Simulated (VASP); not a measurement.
# BeS (P2_1/m) in VASP: a series of runs

Aim: see how the results for BeS move with the level of theory and the settings. Levels: HSE06, PBE. Tasks: single point.

All numbers are computed with VASP 6.6.1; they aren't measurements. Logs are shortened: lines on timing, memory, paths and dates and some standing lists are left out, and cuts for length are marked.

### 1 The cell of the first run

The structure is monoclinic, space group P2_1/m (No. 11). The conventional cell has a = 3.256 Å, b = 5.255 Å, c = 3.301 Å, α = 90.00°, β = 118.67°, γ = 90.00°. Be (site symmetry -1) has 6 S at 2.28 to 2.35 Å and 2 Be at 2.63 Å within 3.0 Å. S (site symmetry m) has 6 Be at 2.28 to 2.35 Å within 3.0 Å.

### 2 Single point, HSE06 (shear xy strain -3.1%)

POSCAR reads:

```
BeS
1.0
    3.3002359560     -0.0508236337      0.0000000000
   -1.6941325359      2.8834999932      0.0000000000
    0.0000000000      0.0000000000      5.2552221102
Be S
2 2
Direct
    0.0000000000      0.0000000000      0.0000000000
    0.0000000000      0.0000000000      0.5000000000
    0.3380987047      0.6666309556      0.2500000000
    0.6619012953      0.3333690444      0.7500000000
```

INCAR.step1 reads:

```
PREC     = Accurate       # precision mode
ENCUT    = 520            # plane-wave cutoff, eV
EDIFF    = 1E-5           # SCF threshold, eV
ISMEAR   = 0              # smearing method
SIGMA    = 0.01           # smearing width, eV
LREAL    = False          # projectors in reciprocal space
LASPH    = True           # aspherical terms in the spheres
NELM     = 100            # most SCF steps
ALGO     = Normal         # electronic algorithm
ISIF     = 2              # what is computed and relaxed
LWAVE    = True           # write WAVECAR
LCHARG   = False          # write CHGCAR
NBANDS   = 16             # bands
GGA      = PE             # functional
```

INCAR.step2 reads:

```
PREC     = Accurate       # precision mode
ENCUT    = 520            # plane-wave cutoff, eV
EDIFF    = 1E-7           # SCF threshold, eV
ISMEAR   = 0              # smearing method
SIGMA    = 0.01           # smearing width, eV
LREAL    = False          # projectors in reciprocal space
LASPH    = True           # aspherical terms in the spheres
NELM     = 100            # most SCF steps
ALGO     = Normal         # electronic algorithm
ISIF     = 2              # what is computed and relaxed
LWAVE    = False          # write WAVECAR
LCHARG   = False          # write CHGCAR
GGA      = PE             # functional
LHFCALC  = True           # exact exchange
HFSCREEN = 0.2079         # screening, 1/A
PRECFOCK = Normal       
NBANDS   = 16             # bands
ISTART   = 1
```

KPOINTS reads:

```
Automatic mesh
0
Gamma
  6 6 4
```

Potentials or basis: VASP PAW PBE potentials, release 64 (Be, S).

On the command line:

```console
$ cat potpaw_PBE.64/Be/POTCAR potpaw_PBE.64/S/POTCAR > POTCAR
$ cp INCAR.step1 INCAR
$ mpirun -np 1 vasp_std > vasp.out
$ cp INCAR.step2 INCAR
$ mpirun -np 1 vasp_std > vasp.out
```

OUTCAR:

```text
PREC = Accurate
   ENCUT = 520
   EDIFF = 1E-7
   ISMEAR = 0
   LREAL = False
   LASPH = True
   NELM = 100
   ISIF = 2
   GGA = PE
   LHFCALC = True
   HFSCREEN = 0.2079
   PRECFOCK = Normal
   ISTART = 1

 ion  position               nearest neighbor table
   1  0.000  0.000  0.000-   4 2.28   3 2.28   4 2.31   3 2.31   3 2.35   4 2.35
   2  0.000  0.000  0.500-   4 2.28   3 2.28   4 2.31   3 2.31   3 2.35   4 2.35
   3  0.338  0.667  0.250-   1 2.28   2 2.28   1 2.31   2 2.31   1 2.35   2 2.35
   4  0.662  0.333  0.750-   1 2.28   2 2.28   1 2.31   2 2.31   1 2.35   2 2.35

  LATTYP: Found a simple monoclinic cell.
 ALAT       =     3.2563205545
 B/A-ratio  =     1.6138528201
 C/A-ratio  =     1.0136063755
 COS(beta)  =    -0.4797730850

  Lattice vectors:

 A1 = (   1.6061034201,   2.8326763595,   0.0000000000)
 A2 = (   0.0000000000,   0.0000000000,  -5.2552221102)
 A3 = (  -3.3002359560,   0.0508236337,   0.0000000000)

Analysis of symmetry for initial positions (statically):
=====================================================================
 Subroutine PRICEL returns:
 Original cell was already a primitive cell.

 Routine SETGRP: Setting up the symmetry group for a
 simple monoclinic supercell.

 Subroutine GETGRP returns: Found  4 space group operations
 (whereof  2 operations were pure point group operations)
 out of a pool of  4 trial point group operations.

The static configuration has the point symmetry S_2 .
 The point group associated with its full space group is C_2h.

Analysis of symmetry for dynamics (positions and initial velocities):
=====================================================================
 Subroutine PRICEL returns:
 Original cell was already a primitive cell.

 Routine SETGRP: Setting up the symmetry group for a
 simple monoclinic supercell.

 Subroutine GETGRP returns: Found  4 space group operations
 (whereof  2 operations were pure point group operations)
 out of a pool of  4 trial point group operations.

The dynamic configuration has the point symmetry S_2 .
 The point group associated with its full space group is C_2h.

 Subroutine INISYM returns: Found  4 space group operations
 (whereof  2 operations are pure point group operations),
 and found     1 'primitive' translations

----------------------------------------------------------------------------------------

                                     Primitive cell

  volume of cell :      49.5574

  direct lattice vectors                    reciprocal lattice vectors
     3.300235956 -0.050823634  0.000000000     0.305775264  0.179651057  0.000000000
    -1.694132536  2.883499993  0.000000000     0.005389495  0.349967235  0.000000000
     0.000000000  0.000000000  5.255222110     0.000000000  0.000000000  0.190286914

  length of vectors
     3.300627275  3.344347060  5.255222110     0.354644913  0.350008732  0.190286914

  position of ions in fractional coordinates (direct lattice)
     0.000000000  0.000000000  0.000000000
     0.000000000  0.000000000  0.500000000
     0.338098705  0.666630956  0.250000000
     0.661901295  0.333369044  0.750000000

  ion indices of the primitive-cell ions
   primitive index   ion index
                 1           1
                 2           2
                 3           3
                 4           4

----------------------------------------------------------------------------------------

 KPOINTS: Automatic mesh

Automatic generation of k-mesh.
 Grid dimensions read from file:
 generate k-points for:    6    6    4

 Generating k-lattice:

  Cartesian coordinates                     Fractional coordinates (reciprocal lattice)
     0.050962544  0.029941843  0.000000000     0.166666667  0.000000000  0.000000000
     0.000898249  0.058327872  0.000000000     0.000000000  0.166666667  0.000000000
     0.000000000  0.000000000  0.047571729     0.000000000  0.000000000  0.250000000

  Length of vectors
     0.059107485  0.058334789  0.047571729

  Shift w.r.t. Gamma in fractional coordinates (k-lattice)
     0.000000000  0.000000000  0.000000000

 Subroutine IBZKPT returns following result:
 ===========================================

 Found     60 irreducible k-points:

 Following reciprocal coordinates:
            Coordinates               Weight
  0.000000  0.000000  0.000000      1.000000
  0.166667  0.000000  0.000000      2.000000
  0.333333 -0.000000  0.000000      2.000000
  0.500000 -0.000000  0.000000      1.000000
 -0.000000  0.166667  0.000000      2.000000
  0.166667  0.166667  0.000000      2.000000
[... 16 lines left out ...]
  0.333333 -0.000000  0.250000      4.000000
  0.500000 -0.000000  0.250000      2.000000
 [... further k-points ...]
   k-points           NKPTS =     60   k-points in BZ     NKDIM =    144   number of bands    NBANDS=     16
   number of dos      NEDOS =    301   number of ions     NIONS =      4
   total plane-waves  NPLWV =  31360
   dimension x,y,z NGX =    28 NGY =   28 NGZ =   40
   dimension x,y,z NGXF=    56 NGYF=   56 NGZF=   80
   ions per type =               2   2
   NGX,Y,Z   is equivalent  to a cutoff of  14.10, 13.92, 12.65 a.u.
   NGXF,Y,Z  is equivalent  to a cutoff of  28.21, 27.84, 25.31 a.u.
 SYSTEM =  unknown system
   PREC   = accura    normal or accurate (medium, high low for compatibility)
   ISTART =      1    job   : 0-new  1-cont  2-samecut
   ICHARG =      0    charge: 1-file 2-atom 10-const
   ISPIN  =      1    spin polarized calculation?
   LNONCOLLINEAR =      F non collinear calculations
   LSORBIT =      F    spin-orbit coupling
   LASPH  =      T    aspherical Exc in radial PAW
   ENCUT  =  520.0 eV  38.22 Ry    6.18 a.u.   6.14  6.22  9.77*2*pi/ulx,y,z
   NELM   =    100;   NELMIN=  2; NELMDL=  0     # of ELM steps
   EDIFF  = 0.1E-06   stopping-criterion for ELM
   LREAL  =      F    real-space projection
   EDIFFG = 0.1E-05   stopping-criterion for IOM
   NSW    =      0    number of steps for IOM
   IBRION =     -1    ionic relax: 0-MD 1-quasi-New 2-CG
   NFREE  =      0    steps in history (QN), initial steepest desc. (CG)
   ISIF   =      2    stress and relaxation
   ISYM   =      3    0-nonsym 1-usesym 2-fastsym
   POTIM  = 0.5000    time-step for ionic-motion
   TEBEG  =    0.0;   TEEND  =   0.0 temperature during run
   PSTRESS=    0.0 pullay stress
   NELECT =      16.0000    total number of electrons
   NUPDOWN=      -1.0000    fix difference up-down
   EMIN   =  10.00;   EMAX   =-10.00  energy-range for DOS
   EFERMI =   0.00;   METHOD = LEGACY
   ISMEAR =     0;   SIGMA  =   0.01  broadening in eV -4-tet -1-fermi 0-gaus
   EFERMI_NEDOS =   21; number of points for ismear=-14 and -15
   IALGO  =     38    algorithm
   IMIX   =      1    mixing-type and parameters
     AMIX     =   0.40;   BMIX     =  1.00
     AMIX_MAG =   1.60;   BMIX_MAG =  1.00
  volume/ion in A,a.u.               =      12.39        83.61
  Fermi-wavevector in a.u.,A,eV,Ry     =   1.123083  2.122320 17.161244  1.261316
  Thomas-Fermi vector in A             =   2.259747
   LORBIT       =      0    0 simple, 1 ext, 2 COOP (PROOUT), +10 PAW based schemes
   GGA     = PE    functional components
   LHFCALC =     T    Hartree Fock is set to
   PRECFOCK=normal    Normal, Fast or Accurate (Low or Medium for compatibility)
   ENCUT4O =  -1.0   cutoff for four orbital integrals eV
   NKREDX  =     1    reduce k-point grid by
   NKREDY  =     1    reduce k-point grid by
   NKREDZ  =     1    reduce k-point grid by
   AEXX    =    0.2500 exact exchange contribution
   HFSCREEN=    0.2079 screening length (either q_TF or 0.3 A-1)
   HFSCREENC=   0.2079 screening length for correlation (either q_TF or 0.3 A-1)
   ENCUTFOCK=  -1.0 apply spherical cutoff to Coloumb kernel
   IVDW    =     0    specifies the selected vdW correction
   LEPSILON=     F    determine dielectric tensor
   LRPA    =     F    only Hartree local field effects (RPA)
 non-spin polarized calculation
 Gauss-broadening in eV      SIGMA  =   0.01
  energy-cutoff  :      520.00
  volume of cell :       49.56
 maximum number of plane-waves:      1349
 NGX is ok and might be reduce to    28
  NGX = 20; NGY = 20; NGZ = 30

 number of electron      16.0000000 magnetization

 Free energy of the ion-electron system (eV)
  ---------------------------------------------------
  ext. energy  EPLUGINS =         0.00000000
  ---------------------------------------------------
  free energy    TOTEN  =       -20.55241629 eV

  energy without entropy =      -20.55241629  energy(sigma->0) =      -20.55241629

 E-fermi :   6.2553     XC(G=0):  -8.7626

 val. band max:        6.1630780493   @ k =   0.0000   0.0000   0.0000
 cond. band min:       8.4514389217   @ k =   0.3333   0.3333   0.0000
 fundamental gap:      2.2883608724
 Fermi energy:         6.2553072081

 k-point     1 :       0.0000    0.0000    0.0000
  band No.  band energies     occupation
      1     -10.5872      2.00000
      2      -7.9923      2.00000
      3      -1.7681      2.00000
      4       5.2462      2.00000
      5       5.3232      2.00000
      6       5.3412      2.00000
[... 8 lines left out ...]
     15      15.7226      0.00000
     16      16.5691      0.00000

 k-point     2 :       0.1667    0.0000    0.0000
  band No.  band energies     occupation
      1     -10.1852      2.00000
      2      -7.6748      2.00000
      3      -1.3642      2.00000
      4       2.6499      2.00000
      5       3.8438      2.00000
      6       4.1787      2.00000
[... 8 lines left out ...]
     15      15.3849      0.00000
     16      16.5902      0.00000

 k-point     3 :       0.3333   -0.0000    0.0000
  band No.  band energies     occupation
      1      -9.0883      2.00000
      2      -7.0252      2.00000
      3      -0.3187      2.00000
      4      -0.2316      2.00000
      5       1.4176      2.00000
      6       2.6549      2.00000
[... 8 lines left out ...]
     15      16.8636      0.00000
     16      18.0187      0.00000

 k-point     4 :       0.5000   -0.0000    0.0000
  band No.  band energies     occupation
      1      -8.1029      2.00000
      2      -6.9570      2.00000
      3      -1.2340      2.00000
      4      -0.2198      2.00000
      5       0.8222      2.00000
      6       2.2243      2.00000
[... 8 lines left out ...]
     15      18.9850      0.00000
     16      19.3175      0.00000
[... 324 lines left out ...]
 k-point    22 :       0.1667    0.0000    0.2500
  band No.  band energies     occupation
      1      -9.9283      2.00000
      2      -8.2290      2.00000
      3      -0.3465      2.00000
      4       2.8837      2.00000
      5       3.7023      2.00000
      6       4.0809      2.00000
[... 8 lines left out ...]
     15      14.7712      0.00000
     16      16.3087      0.00000

 k-point    23 :       0.3333   -0.0000    0.2500
  band No.  band energies     occupation
      1      -8.8572      2.00000
      2      -7.4304      2.00000
      3      -0.6758      2.00000
      4       0.7993      2.00000
      5       1.2117      2.00000
      6       2.9418      2.00000
[... 8 lines left out ...]
     15      16.7723      0.00000
     16      18.0520      0.00000

 k-point    24 :       0.5000   -0.0000    0.2500
  band No.  band energies     occupation
      1      -7.9321      2.00000
      2      -7.1069      2.00000
      3      -1.6499      2.00000
      4      -0.8467      2.00000
      5       1.9584      2.00000
      6       2.5197      2.00000
[... 8 lines left out ...]
     15      17.6476      0.00000
     16      19.1437      0.00000

 [... further k-points ...]

------------------------ aborting loop because EDIFF is reached ----------------------------------------

  FORCE on cell =-STRESS in cart. coord.  units (eV):
  Direction    XX          YY          ZZ          XY          YZ          ZX
  --------------------------------------------------------------------------------------
  -------------------------------------------------------------------------------------
  Total       -0.5527335     -0.5072547     -0.6435728      0.4389943      0.0000000      0.0000000
  in kB      -17.8697167    -16.3994017    -20.8065250     14.1925613      0.0000000      0.0000000
  external PRESSURE =     -18.3585478 kB  Pullay stress =       0.0000000 kB

 VOLUME and BASIS-vectors are now :
 -----------------------------------------------------------------------------
  energy-cutoff  :      520.00
  volume of cell :       49.56
      direct lattice vectors                 reciprocal lattice vectors
     3.300235956 -0.050823634  0.000000000     0.305775264  0.179651057  0.000000000
    -1.694132536  2.883499993  0.000000000     0.005389495  0.349967235  0.000000000
     0.000000000  0.000000000  5.255222110     0.000000000  0.000000000  0.190286914

 POSITION                                       TOTAL-FORCE (eV/Angst)
 -----------------------------------------------------------------------------------
      0.00000      0.00000      0.00000         0.000000      0.000000      0.000000
      0.00000      0.00000      2.62761         0.000000      0.000000      0.000000
     -0.01356      1.90505      1.31381        -0.006758      0.000452      0.000000
      1.61966      0.92763      3.94142         0.006758     -0.000452      0.000000
 -----------------------------------------------------------------------------------
    total drift:                                0.000000     -0.000000     -0.000000

  FREE ENERGIE OF THE ION-ELECTRON SYSTEM (eV)
  ---------------------------------------------------
  free  energy   TOTEN  =       -20.5524162944 eV

  energy  without entropy=      -20.5524162944  energy(sigma->0) =      -20.55241629
```

Wall time 51 min (1 thread of Intel Xeon 6975P-C (Granite Rapids), shared host); peak memory 0.31 GiB.

What came out:

```
Free energy            : -20.5524 eV
Pressure               : -1.8 GPa
Largest force          : 0.007 eV/Å
Band gap on the k mesh : 2.29 eV (least direct gap 4.40 eV)
```

Forces in eV/Å, atoms in the order of the input:
```
Be   0.000  0.000  0.000
Be   0.000  0.000  0.000
S   -0.007  0.000  0.000
S    0.007  0.000  0.000
```

Caveat: the cell differs from its parent crystal (shear xy strain -3.1%); the PAW data sets were made with another functional, which shifts forces and pressure a little. A k mesh can miss the band edges.

[end of part 1 of 2]
